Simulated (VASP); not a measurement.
**BMoPS2 (an interface model): single point with r2SCAN**

BMoPS2 (an interface model):

```xyz
5
Lattice="3.1936 0.0000 0.0000 -1.5968 2.7657 0.0000 0.0000 0.0000 21.5200" Properties=species:S:1:pos:R:3 pbc="T T T"
S     1.5968    0.9219    7.4530
S     1.5968    0.9219   10.5527
Mo    0.0000    1.8438    9.0025
B     0.0000    1.8438   14.1089
P     0.0000    0.0000   14.1030
```

```
Program             : VASP 6.6.1
Task                : single point
Functional          : r2SCAN
Potentials or basis : VASP PAW PBE potentials, release 64 (S, Mo_sv, B, P)
Cutoff              : 460 eV
k mesh              : 12 × 12 × 1
Occupations         : gaussian, width 0.04 eV
Spin                : no spin polarisation
```

| Quantity | Value |
| --- | --- |
| Band gap on the k mesh | 1.01 eV |

Levels at points of the mesh, in eV from the valence-band top:
| k point | band 14 | band 15 | band 16 | band 17 | band 18 | band 19 | band 20 | band 21 |
| --- | --- | --- | --- | --- | --- | --- | --- | --- |
| (0.00, 0.00, 0.00) | -2.36 | -1.72 | -1.72 | -0.56 | 2.23 | 2.23 | 2.49 | 2.49 |
| (0.50, 0.00, 0.00) | -2.68 | -1.83 | -1.36 | -1.06 | 1.66 | 1.69 | 2.20 | 3.23 |

Run time: 5.5 min on 1 thread of Intel(R) Xeon(R) Platinum 8488C (Sapphire Rapids), with other jobs on the host, peak memory 0.37 GiB.
